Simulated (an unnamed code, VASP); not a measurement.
# Two plane-wave programs on HfBeC2N

```
Hf Be C N
1.0
     3.22590    0.00000   -0.00242
     0.00000    4.78956    0.00000
    -0.16995    0.00000    6.41661
Hf Be C N
2 2 4 2
Direct
  0.59058 0.99978 0.20490
  0.59058 0.00022 0.70490
  0.04593 0.61106 0.47817
  0.04593 0.38894 0.97817
  0.78790 0.49236 0.25072
  0.78790 0.50764 0.75072
  0.50039 0.50302 0.10588
  0.50039 0.49698 0.60588
  0.07657 0.97171 0.46243
  0.07657 0.02829 0.96243
```

Change from the starting cell: the structure that the rattled cell fell into.

Alike in both runs: functional PBE; k mesh 6 × 4 × 4; occupations gaussian, width 0.1 eV; no spin polarisation.

The unnamed code relaxed the structure, and its values are those at the end. VASP's run is a single point on that final structure, the one shown.

|  | VASP | unnamed code |
| --- | --- | --- |
| version | VASP 6.6.1 | unnamed code |
| potentials or method | VASP PAW PBE potentials, release 64 (Hf_pv, Be, C, N) | scalar-relativistic, plane waves, PAW |
| plane-wave cutoff (eV) | 520 | 420 |
| valence electrons in the cell | 50 | 82 |

|  | VASP | unnamed code | unnamed code less VASP |
| --- | --- | --- | --- |
| gap on the k mesh at the Fermi level (eV) | none | none | - |
| pressure (GPa) | -0.9 | 0.0 | +0.88 |
| rms of the force components (eV/Å) | 0.036 | 0.013 | -0.0228 |

A gap of «none» marks a metal or a gap that the smearing closes. VASP's potentials hold 50 valence electrons a cell and the unnamed code's 82, so a difference there can come from the potentials and not from the codes.

Spin-orbit coupling is off throughout.

Cost of the runs:

|  | unnamed code | VASP |
| --- | --- | --- |
| wall time | 67 s | not given |
| run on | 1 thread | 1 core |
| processor | Intel Xeon Platinum 8488C (Sapphire Rapids) | virtual AMD Turin |
| launch command | `dft run input.yaml --threads 1 --pin off --max-ram 2048MiB --backend cpu --events-out ev --progress --plain --runs-dir out` | `mpirun -np 1 vasp_std > vasp.out` |

Each time is that of a single run on a shared host, so it is rough. The unnamed code's time covers its whole relaxation, of 5 steps. The unnamed code was a development build.
